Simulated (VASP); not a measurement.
# HfTa2N4 (I-42m) in VASP: single point with PBE

Aim: the single point of HfTa2N4 with PBE.

Program: VASP 6.6.1. These are calculated values, not measurements. Logs are shortened: lines on timing, memory, paths and dates and some standing lists are left out, and cuts for length are marked.

### Step 1. The cell of the first run

It takes space group I-42m (No. 121, tetragonal). Conventional cell: a = 5.744 Å, b = 5.744 Å, c = 6.311 Å, α = 90.00°, β = 90.00°, γ = 90.00°. Within 2.7 Å of Hf (site symmetry -42m) lie 4 N at 2.06 Å. Within 2.9 Å of Ta (site symmetry 222) lie 4 N at 2.08 Å and 2 Hf at 2.87 Å. Within 2.7 Å of N (site symmetry m) lie 1 Hf at 2.06 Å and 2 Ta at 2.08 Å.

The cell was generated, and may not be a known phase.

### Step 2. Single point, PBE

Input file INCAR:

```
  PREC = Accurate
  ENCUT = 600
  EDIFF = 1E-6
  ISMEAR = 0
  SIGMA = 0.15
  LREAL = False
  LASPH = True
  NELM = 120
  ALGO = Normal
  ISIF = 2
  LWAVE = False
  LCHARG = True
  GGA = PE
  LELF = True
  LVHAR = True
  NBANDS = 35
  GGA_COMPAT = False
```

Input file KPOINTS:

```
regular mesh
0
Gamma
  4 4 4
```

Input file POSCAR:

```
HfTa2N4
1.0
   -2.8720359615      2.8720359615      3.1554667193
    2.8720359615     -2.8720359615      3.1554667193
    2.8720359615      2.8720359615     -3.1554667193
Hf Ta N
1 2 4
Direct
    0.0000000000      0.0000000000      0.0000000000
    0.0000000000      0.5000000000      0.5000000000
    0.5000000000      0.0000000000      0.5000000000
    0.8218670410      0.3181206204      0.0000000000
    0.3181206204      0.8218670410      0.0000000000
    0.6818793796      0.6818793796      0.5037464205
    0.1781329590      0.1781329590      0.4962535795
```

Potentials or basis: VASP PAW PBE potentials, release 64 (Hf_pv, Ta_pv, N).

Command:

```console
$ cat potpaw_PBE.64/Hf_pv/POTCAR potpaw_PBE.64/Ta_pv/POTCAR potpaw_PBE.64/N/POTCAR > POTCAR
$ mpirun -np 1 vasp_std > vasp.out
```

OUTCAR:

```text
PREC = Accurate
   ENCUT = 600
   EDIFF = 1E-6
   ISMEAR = 0
   LREAL = False
   LASPH = True
   NELM = 120
   ISIF = 2
   GGA = PE

 ion  position               nearest neighbor table
   1  0.000  0.000  0.000-   4 2.06   5 2.06   6 2.06   7 2.06   2 2.87   3 2.87   2 2.87   3 2.87

   2  0.000  0.500  0.500-   6 2.08   5 2.08   4 2.08   7 2.08   1 2.87   1 2.87   3 3.16   3 3.16

   3  0.500  0.000  0.500-   6 2.08   4 2.08   5 2.08   7 2.08   1 2.87   1 2.87   2 3.16   2 3.16

   4  0.822  0.318  0.000-   1 2.06   2 2.08   3 2.08
   5  0.318  0.822  0.000-   1 2.06   3 2.08   2 2.08
   6  0.682  0.682  0.504-   1 2.06   2 2.08   3 2.08
   7  0.178  0.178  0.496-   1 2.06   2 2.08   3 2.08

  LATTYP: Found a body centered tetragonal cell.
 ALAT       =     5.7440719230
 C/A-ratio  =     1.0986863541

  Lattice vectors:

 A1 = (  -2.8720359615,   2.8720359615,   3.1554667193)
 A2 = (   2.8720359615,  -2.8720359615,   3.1554667193)
 A3 = (   2.8720359615,   2.8720359615,  -3.1554667193)

Analysis of symmetry for initial positions (statically):
=====================================================================
 Subroutine PRICEL returns:
 Original cell was already a primitive cell.

 Routine SETGRP: Setting up the symmetry group for a
 body centered tetragonal supercell.

 Subroutine GETGRP returns: Found  8 space group operations
 (whereof  8 operations were pure point group operations)
 out of a pool of 16 trial point group operations.

The static configuration has the point symmetry D_2d.

Analysis of symmetry for dynamics (positions and initial velocities):
=====================================================================
 Subroutine PRICEL returns:
 Original cell was already a primitive cell.

 Routine SETGRP: Setting up the symmetry group for a
 body centered tetragonal supercell.

 Subroutine GETGRP returns: Found  8 space group operations
 (whereof  8 operations were pure point group operations)
 out of a pool of 16 trial point group operations.

The dynamic configuration has the point symmetry D_2d.

 Subroutine INISYM returns: Found  8 space group operations
 (whereof  8 operations are pure point group operations),
 and found     1 'primitive' translations

----------------------------------------------------------------------------------------

                                     Primitive cell

  volume of cell :     104.1126

  direct lattice vectors                    reciprocal lattice vectors
    -2.872035961  2.872035961  3.155466719     0.000000000  0.174092528  0.158455165
     2.872035961 -2.872035961  3.155466719     0.174092528  0.000000000  0.158455165
     2.872035961  2.872035961 -3.155466719     0.174092528  0.174092528  0.000000000

  length of vectors
     5.143359928  5.143359928  5.143359928     0.235406558  0.235406558  0.246204014

  position of ions in fractional coordinates (direct lattice)
     0.000000000  0.000000000  0.000000000
     0.000000000  0.500000000  0.500000000
     0.500000000  0.000000000  0.500000000
     0.821867041  0.318120620  0.000000000
     0.318120620  0.821867041  0.000000000
     0.681879380  0.681879380  0.503746421
     0.178132959  0.178132959  0.496253579

  ion indices of the primitive-cell ions
   primitive index   ion index
                 1           1
                 2           2
                 3           3
                 4           4
                 5           5
                 6           6
                 7           7

----------------------------------------------------------------------------------------

 KPOINTS: regular mesh

Automatic generation of k-mesh.
 Grid dimensions read from file:
 generate k-points for:    4    4    4

 Generating k-lattice:

  Cartesian coordinates                     Fractional coordinates (reciprocal lattice)
     0.000000000  0.043523132  0.039613791     0.250000000  0.000000000  0.000000000
     0.043523132  0.000000000  0.039613791     0.000000000  0.250000000  0.000000000
     0.043523132  0.043523132  0.000000000     0.000000000  0.000000000  0.250000000

  Length of vectors
     0.058851639  0.058851639  0.061551003

  Shift w.r.t. Gamma in fractional coordinates (k-lattice)
     0.000000000  0.000000000  0.000000000

 Subroutine IBZKPT returns following result:
 ===========================================

 Found     13 irreducible k-points:

 Following reciprocal coordinates:
            Coordinates               Weight
  0.000000  0.000000  0.000000      1.000000
  0.250000  0.000000 -0.000000      8.000000
  0.500000  0.000000 -0.000000      4.000000
  0.250000  0.250000 -0.000000      8.000000
  0.500000  0.250000 -0.000000     16.000000
 -0.250000  0.250000  0.000000      4.000000
  0.500000  0.500000 -0.000000      2.000000
  0.250000  0.250000  0.250000      2.000000
 -0.250000  0.250000  0.250000      4.000000
  0.500000  0.500000  0.250000      4.000000
 -0.250000  0.500000  0.250000      8.000000
 -0.250000 -0.250000  0.250000      2.000000
  0.500000  0.500000  0.500000      1.000000
   k-points           NKPTS =     13   k-points in BZ     NKDIM =     13   number of bands    NBANDS=     35
   number of dos      NEDOS =    301   number of ions     NIONS =      7
   total plane-waves  NPLWV =  74088
   dimension x,y,z NGX =    42 NGY =   42 NGZ =   42
   dimension x,y,z NGXF=    84 NGYF=   84 NGZF=   84
   ions per type =               1   2   4
   NGX,Y,Z   is equivalent  to a cutoff of  13.58, 13.58, 13.58 a.u.
   NGXF,Y,Z  is equivalent  to a cutoff of  27.15, 27.15, 27.15 a.u.
 SYSTEM =  unknown system
   PREC   = accura    normal or accurate (medium, high low for compatibility)
   ISTART =      0    job   : 0-new  1-cont  2-samecut
   ICHARG =      2    charge: 1-file 2-atom 10-const
   ISPIN  =      1    spin polarized calculation?
   LNONCOLLINEAR =      F non collinear calculations
   LSORBIT =      F    spin-orbit coupling
   LASPH  =      T    aspherical Exc in radial PAW
   ENCUT  =  600.0 eV  44.10 Ry    6.64 a.u.  10.27 10.27 10.27*2*pi/ulx,y,z
   NELM   =    120;   NELMIN=  2; NELMDL= -5     # of ELM steps
   EDIFF  = 0.1E-05   stopping-criterion for ELM
   LREAL  =      F    real-space projection
   EDIFFG = 0.1E-04   stopping-criterion for IOM
   NSW    =      0    number of steps for IOM
   IBRION =     -1    ionic relax: 0-MD 1-quasi-New 2-CG
   NFREE  =      0    steps in history (QN), initial steepest desc. (CG)
   ISIF   =      2    stress and relaxation
   ISYM   =      2    0-nonsym 1-usesym 2-fastsym
   POTIM  = 0.5000    time-step for ionic-motion
   TEBEG  =    0.0;   TEEND  =   0.0 temperature during run
   PSTRESS=    0.0 pullay stress
   NELECT =      52.0000    total number of electrons
   NUPDOWN=      -1.0000    fix difference up-down
   EMIN   =  10.00;   EMAX   =-10.00  energy-range for DOS
   EFERMI =   0.00;   METHOD = LEGACY
   ISMEAR =     0;   SIGMA  =   0.15  broadening in eV -4-tet -1-fermi 0-gaus
   EFERMI_NEDOS =   21; number of points for ismear=-14 and -15
   IALGO  =     38    algorithm
   IMIX   =      4    mixing-type and parameters
     AMIX     =   0.40;   BMIX     =  1.00
     AMIX_MAG =   1.60;   BMIX_MAG =  1.00
  volume/ion in A,a.u.               =      14.87       100.37
  Fermi-wavevector in a.u.,A,eV,Ry     =   1.298897  2.454560 22.954856  1.687134
  Thomas-Fermi vector in A             =   2.430196
   LORBIT       =      0    0 simple, 1 ext, 2 COOP (PROOUT), +10 PAW based schemes
   GGA     = PE    functional components
   LHFCALC =     F    Hartree Fock is set to
   AEXX    =    0.0000 exact exchange contribution
   IVDW    =     0    specifies the selected vdW correction
   LEPSILON=     F    determine dielectric tensor
   LRPA    =     F    only Hartree local field effects (RPA)
 non-spin polarized calculation
 Gauss-broadening in eV      SIGMA  =   0.15
  energy-cutoff  :      600.00
  volume of cell :      104.11
 maximum number of plane-waves:      3502
 NGX is ok and might be reduce to    42

 number of electron      52.0000006 magnetization

 Free energy of the ion-electron system (eV)
  ---------------------------------------------------
  ext. energy  EPLUGINS =         0.00000000
  ---------------------------------------------------
  free energy    TOTEN  =       -69.89062505 eV

  energy without entropy =      -69.86220315  energy(sigma->0) =      -69.87641410

 E-fermi :   3.8772     XC(G=0): -10.7741

 val. band max:        3.7756257735   @ k =  -0.2500   0.2500   0.0000
 cond. band min:       3.8954230162   @ k =   0.5000   0.0000  -0.0000
 fundamental gap:      0.1197972427
 Fermi energy:         3.8772349000

 k-point     1 :       0.0000    0.0000    0.0000
  band No.  band energies     occupation
      1     -31.3861      2.00000
      2     -31.3549      2.00000
      3     -31.3549      2.00000
      4     -31.1525      2.00000
      5     -31.1525      2.00000
      6     -31.0980      2.00000
[... 27 lines left out ...]
     34       8.3450      0.00000
     35       8.5338      0.00000

 k-point     2 :       0.2500    0.0000   -0.0000
  band No.  band energies     occupation
      1     -31.3552      2.00000
      2     -31.3448      2.00000
      3     -31.3344      2.00000
      4     -31.1535      2.00000
      5     -31.1529      2.00000
      6     -31.1413      2.00000
[... 27 lines left out ...]
     34       7.6722      0.00000
     35       8.1992      0.00000

 k-point     3 :       0.5000    0.0000   -0.0000
  band No.  band energies     occupation
      1     -31.3551      2.00000
      2     -31.3136      2.00000
      3     -31.2446      2.00000
      4     -31.2441      2.00000
      5     -31.1546      2.00000
      6     -31.1532      2.00000
[... 27 lines left out ...]
     34       7.0938      0.00000
     35       8.2037      0.00000
[... 305 lines left out ...]
 k-point    12 :      -0.2500   -0.2500    0.2500
  band No.  band energies     occupation
      1     -31.3591      2.00000
      2     -31.3591      2.00000
      3     -31.2474      2.00000
      4     -31.2418      2.00000
      5     -31.1501      2.00000
      6     -31.1501      2.00000
[... 27 lines left out ...]
     34       8.2872      0.00000
     35       8.2905      0.00000

 k-point    13 :       0.5000    0.5000    0.5000
  band No.  band energies     occupation
      1     -31.3931      2.00000
      2     -31.3654      2.00000
      3     -31.3654      2.00000
      4     -31.1454      2.00000
      5     -31.1454      2.00000
      6     -31.0938      2.00000
[... 27 lines left out ...]
     34       8.1590      0.00000
     35       8.6698      0.00000

------------------------ aborting loop because EDIFF is reached ----------------------------------------

  FORCE on cell =-STRESS in cart. coord.  units (eV):
  Direction    XX          YY          ZZ          XY          YZ          ZX
  --------------------------------------------------------------------------------------
  -------------------------------------------------------------------------------------
  Total       -0.2681459     -0.2681459     -0.1042211      0.0000000     -0.0000000      0.0000000
  in kB       -4.1264677     -4.1264677     -1.6038469      0.0000000     -0.0000000      0.0000000
  external PRESSURE =      -3.2855941 kB  Pullay stress =       0.0000000 kB

 VOLUME and BASIS-vectors are now :
 -----------------------------------------------------------------------------
  energy-cutoff  :      600.00
  volume of cell :      104.11
      direct lattice vectors                 reciprocal lattice vectors
    -2.872035961  2.872035961  3.155466719     0.000000000  0.174092528  0.158455165
     2.872035961 -2.872035961  3.155466719     0.174092528  0.000000000  0.158455165
     2.872035961  2.872035961 -3.155466719     0.174092528  0.174092528  0.000000000

 POSITION                                       TOTAL-FORCE (eV/Angst)
 -----------------------------------------------------------------------------------
      0.00000      0.00000      0.00000         0.000000      0.000000      0.000000
      2.87204      0.00000      0.00000         0.000000      0.000000      0.000000
      0.00000      2.87204      0.00000         0.000000      0.000000      0.000000
     -1.44678      1.44678      3.59719        -0.081038      0.081038     -0.031243
      1.44678     -1.44678      3.59719         0.081038     -0.081038     -0.031243
      1.44678      1.44678      2.71374         0.081038      0.081038      0.031243
      1.42526      1.42526     -0.44173        -0.081038     -0.081038      0.031243
 -----------------------------------------------------------------------------------
    total drift:                               -0.000000     -0.000000     -0.000000

  FREE ENERGIE OF THE ION-ELECTRON SYSTEM (eV)
  ---------------------------------------------------
  free  energy   TOTEN  =       -69.8906250528 eV

  energy  without entropy=      -69.8622031502  energy(sigma->0) =      -69.87641410
```

It took 1.8 min on 1 thread of Intel Xeon 8481C, shared host; peak memory 0.28 GiB.

Results:

| Property | Result |
| --- | --- |
| Free energy | -69.8906 eV |
| Pressure | -0.3 GPa |
| Largest force | 0.119 eV/Å |
| Band gap on the k mesh | zero (bands 26 and 27 overlap by 0.48 eV) |

Forces in eV/Å, atoms in the order of the input:
```
Hf   0.000  0.000  0.000
Ta   0.000  0.000  0.000
Ta   0.000  0.000  0.000
N   -0.081  0.081 -0.031
N    0.081 -0.081 -0.031
N    0.081  0.081  0.031
N   -0.081 -0.081  0.031
```

Stress tensor (GPa, compression positive):
```
-0.41  0.00  0.00
 0.00 -0.41  0.00
 0.00  0.00 -0.16
```

Caveat: the k points lie up to 0.37 Å⁻¹ apart; spin-orbit coupling is left out, which moves the levels of the heavy elements.

The gap in the log of VASP goes by the Fermi energy; the results here count the filled bands.